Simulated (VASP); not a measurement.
Runs of VASP 6.6.1 on MgSe3. The structure is that of space group P6/mmm (No. 191), or close to it. The cells are those of the table. The cell was generated, and may not be a known phase.

```tsv
task	cell	k mesh	cutoff (eV)	gap on the mesh (eV)	pressure (GPa)	relaxed volume (Å³/atom)
relaxation of cell and atoms	relaxed from a = 4.987, b = 4.987, c = 5.030 Å, angles 90.0, 90.0, 120.0°, 4 atoms	12 × 12 × 10	600	none	0.0	26.83
relaxation of cell and atoms	relaxed from a = 5.201, b = 5.201, c = 5.215 Å, angles 90.0, 90.0, 120.0°, 4 atoms	6 × 6 × 4	600	none	0.0	(a)
single point	a = 4.987, b = 4.987, c = 5.030 Å, angles 90.0, 90.0, 120.0°, 4 atoms	6 × 6 × 4	520	none	-0.4	-
single point	a = 4.967, b = 4.967, c = 5.023 Å, angles 90.0, 90.0, 120.0°, 4 atoms	12 × 12 × 10	520	none	0.0	-
single point	a = 5.201, b = 5.201, c = 5.215 Å, angles 90.0, 90.0, 120.0°, 4 atoms	6 × 6 × 4	520	none	-3.9	-
```

Alike in all rows: level PBE; potentials or basis VASP PAW PBE potentials, release 64 (Mg, Se); no spin polarisation; smearing gaussian 0.1 eV.

**Question.** Fill in the values left out.

**Answer.** (a) 26.84.

Caveats: the cell stands under tension (at least some runs).

A k mesh can miss the band edges, and the runs leave out spin-orbit coupling on Se.

A gap of «none» marks levels without a gap at the run's occupations.

Wall times with 4 atoms in the input: PBE single point (3 runs), 26 s to 2 min each; PBE cell relaxation (2 runs), 65 s to 2.3 min each. They ran on one MPI rank of Intel Xeon 6975P-C (Granite Rapids). Launch command: `mpirun -np 1 vasp_std > vasp.out`. The times give a sense of scale, and aren't a controlled comparison. The hosts were shared with other jobs, which can slow a run.
